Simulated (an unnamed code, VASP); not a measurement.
# One calculation of NaH, two programs

```
CELL_PARAMETERS angstrom
3.32316 0.00000 0.00000
-1.66158 2.87794 0.00000
0.00000 0.00000 5.41674
ATOMIC_POSITIONS crystal
Na 0.33333 0.66667 0.00000
Na 0.66667 0.33333 0.50000
H 0.33333 0.66667 0.37600
H 0.66667 0.33333 0.87600
```

Alike in both runs: task relaxation of cell and atoms; functional PBE; k mesh 14 × 14 × 8; occupations fermi-dirac, width 0.03 eV; no spin polarisation.

|  | VASP | unnamed code |
| --- | --- | --- |
| version | VASP 6.6.1 | unnamed code |
| potentials or method | VASP PAW PBE potentials, release 64 (Na_pv, H) | PAW with the unnamed code's default frozen-core files, scalar-relativistic |
| plane-wave cutoff (eV) | 600 | 420 |
| valence electrons in the cell | 16 | 20 |

|  | VASP | unnamed code | unnamed code less VASP |
| --- | --- | --- | --- |
| relaxed volume (Å³/atom) | 16.53 | 16.65 | +0.115 |
| relaxed cell length with the largest relative difference (Å) | 3.954 | 3.972 | +0.0175 |

VASP's potentials hold 16 valence electrons a cell and the unnamed code's 20, so a difference there can come from the potentials and not from the codes.

Noted on VASP's run: the volume moved by over 15 %.
